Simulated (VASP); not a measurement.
TeOs: relaxation of cell and atoms with PBE

The system is TeOs.

```
CELL_PARAMETERS angstrom
3.61114 0.00000 0.00000
0.00000 3.61114 0.00000
0.00000 0.00000 3.76974
ATOMIC_POSITIONS crystal
Te 0.50000 0.50000 0.50000
Os 0.00000 0.00000 0.00000
```

The cell was built from a structure type or drawn by symmetry, and may not be a known phase.

```json
{
  "Program": "VASP 6.6.1",
  "Task": "relaxation of cell and atoms",
  "Functional": "PBE",
  "Potentials or basis": "VASP PAW PBE potentials, release 64 (Te, Os)",
  "Cutoff": "600 eV",
  "k mesh": "6 × 6 × 4",
  "Occupations": "gaussian, width 0.1 eV",
  "Spin": "no spin polarisation",
  "Dipole correction": "no",
  "Further INCAR settings": "ALGO = Normal; EDIFF = 1e-07; IBRION = 2; EDIFFG = -0.04; NSW = 90; ISIF = 3"
}
```

```
Relaxed volume                        : 18.48 Å³/atom
Relaxed cell                          : a = 3.292 Å, b = 3.292 Å, c = 3.409 Å, α = 90.00°, β = 90.00°, γ = 90.00°
Space group after relaxing (to 0.1 Å) : P4/mmm (No. 123)
Pressure after relaxing               : -0.1 GPa
Band gap on the k mesh                : zero (bands 7 and 8 overlap by 2.14 eV)
```

Stress tensor (GPa, compression positive):
```
-0.24  0.00  0.00
 0.00 -0.24  0.00
 0.00  0.00  0.25
```

Final structure:
```
Te Os
1.0
     3.29247    0.00000    0.00000
     0.00000    3.29247    0.00000
     0.00000    0.00000    3.40861
Te Os
1 1
Direct
  0.50000 0.50000 0.50000
  0.00000 0.00000 0.00000
```

Levels at points of the mesh, in eV from the Fermi level:
| k point | band 3 | band 4 | band 5 | band 6 | band 7 | band 8 | band 9 | band 10 | band 11 |
| --- | --- | --- | --- | --- | --- | --- | --- | --- | --- |
| (0.00, 0.00, 0.00) | -4.08 | -1.85 | -1.11 | -1.11 | -1.11 | -1.11 | -0.94 | 1.82 | 7.66 |
| (0.50, 0.00, 0.00) | -4.17 | -3.67 | -3.47 | -1.00 | 0.23 | 3.96 | 4.07 | 4.63 | 5.46 |
| (0.50, 0.50, 0.00) | -6.25 | -4.31 | -2.34 | -2.34 | -0.49 | 0.29 | 0.71 | 1.53 | 8.02 |
| (0.00, 0.00, 0.50) | -3.74 | -3.74 | -3.60 | -0.88 | -0.22 | 4.11 | 4.11 | 4.87 | 5.47 |
| (0.50, 0.00, 0.50) | -6.17 | -4.50 | -2.13 | -2.04 | -0.22 | 0.08 | 1.15 | 1.21 | 8.48 |
| (0.50, 0.50, 0.50) | -7.26 | -7.14 | 0.16 | 0.36 | 1.03 | 1.10 | 1.10 | 3.11 | 3.12 |

Run time: 40 s on 1 thread of AMD EPYC 9R45 96-Core Processor (Zen 5), on a shared host, peak memory 0.16 GiB.

Caveat: the k points lie up to 0.46 Å⁻¹ apart in the final cell, too coarse for converged energies and pressures of a metal; the volume moved by over 15 % at a fixed basis, so the end points are rough; spin-orbit coupling is left out, which moves the levels of the heavy elements.
